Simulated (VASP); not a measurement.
Write the native input for VASP 6.6.1 that does the following.

| Quantity | Value |
| --- | --- |
| Task | relaxation of cell and atoms |
| Functional | PBEsol |
| Potentials or basis | VASP PAW PBE potentials, release 64 (Mg) |
| Cutoff | 600 eV |
| k mesh | 18 × 18 × 10 |
| Occupations | gaussian, width 0.1 eV |
| Spin | no spin polarisation |
| Target pressure | 50 GPa |
| Dipole correction | no |
| Further INCAR settings | ALGO = Fast; EDIFF = 1e-07; IBRION = 2; EDIFFG = -0.002; NSW = 100; ISIF = 3 |

The structure of Mg lies in POSCAR:

```
Mg
1.0
    2.6931610301      0.0000000000      0.0000000000
   -1.3465805151      2.3323458686      0.0000000000
    0.0000000000      0.0000000000      4.3286452126
Mg
2
Direct
    0.3333333333      0.6666666667      0.2500000000
    0.6666666667      0.3333333333      0.7500000000
```

These files were run (other wordings do the same):

INCAR

```
SYSTEM = Mg
  PREC = Accurate
  ENCUT = 600
  EDIFF = 1E-7
  ISMEAR = 0
  SIGMA = 0.1
  LREAL = .False.
  LASPH = .True.
  NELM = 60
  ALGO = Fast
  ISIF = 3
  LWAVE = .False.
  LCHARG = .False.
  GGA = PS
  IBRION = 2
  NSW = 100
  EDIFFG = -0.002
  PSTRESS = 500.0
```

KPOINTS

```
Automatic mesh
0
Gamma
  18 18 10
  0 0 0
```

Potentials or basis: VASP PAW PBE potentials, release 64 (Mg).

Command:

```bash
$ cat potpaw_PBE.64/Mg/POTCAR > POTCAR
$ mpirun -np 1 vasp_std > vasp.out
```

Results of the run:

```json
{
 "Relaxed volume": "13.67 Å³/atom",
 "Relaxed cell": "a = 2.693 Å, b = 2.693 Å, c = 4.351 Å, α = 90.00°, β = 90.00°, γ = 120.00°",
 "Space group after relaxing (to 0.1 Å)": "P6_3/mmc (No. 194)",
 "Energy change on relaxing (the run minimises the enthalpy)": "-23.3 meV/atom",
 "Ionic steps": "5",
 "Pressure after relaxing": "50.0 GPa",
 "Band gap on the k mesh": "zero (bands 2 and 3 overlap by 2.14 eV)"
}
```

Caveat: the cell is relaxed towards a set pressure, so the run minimises the enthalpy, not the energy; the PAW data sets were made with another functional, which shifts forces and pressure a little.

Run time: 55 s on 1 thread of Intel Xeon 8481C, with other jobs on the host, peak memory 0.2 GiB.
